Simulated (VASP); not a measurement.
Wanted: the native input for a VASP 6.6.1 run.

| Property | Result |
| --- | --- |
| Task | single point |
| Functional | LDA |
| Potentials or basis | VASP PAW LDA potentials, release 64 (Mn_pv) |
| Cutoff | 520 eV |
| k mesh | 18 × 18 × 18 |
| Occupations | fermi-dirac, width 0.1 eV |
| Spin | no spin polarisation |
| Dipole correction | no |
| Further INCAR settings | ALGO = Normal; EDIFF = 1e-06; NBANDS = 12 |

The structure of Mn lies in POSCAR:

```
Mn
1.0
   -1.3448268388      1.3448268388      1.3448268388
    1.3448268388     -1.3448268388      1.3448268388
    1.3448268388      1.3448268388     -1.3448268388
Mn
1
Direct
    0.0000000000      0.0000000000      0.0000000000
```

This cell differs from its parent crystal: volume scaled by 0.96.

The input as run:

INCAR

```
PREC = Accurate
ENCUT = 520
EDIFF = 1E-6
ISMEAR = -1
SIGMA = 0.1
LREAL = F
LASPH = T
NELM = 60
ALGO = Normal
ISIF = 2
LWAVE = F
LCHARG = F
GGA = CA
NBANDS = 12
```

KPOINTS

```
Automatic mesh
0
Gamma
  18 18 18
```

Potentials or basis: VASP PAW LDA potentials, release 64 (Mn_pv).

Run with:

```bash
$ cat potpaw_LDA.64/Mn_pv/POTCAR > POTCAR
$ mpirun -np 1 vasp_std > vasp.out
```

Results of the run:

```json
{"Pressure": "15.0 GPa"}
```

Caveat: the run has no spin polarisation.

Run time: 27 s on 1 thread of AMD EPYC 7R13, on a shared host, peak memory 0.1 GiB.
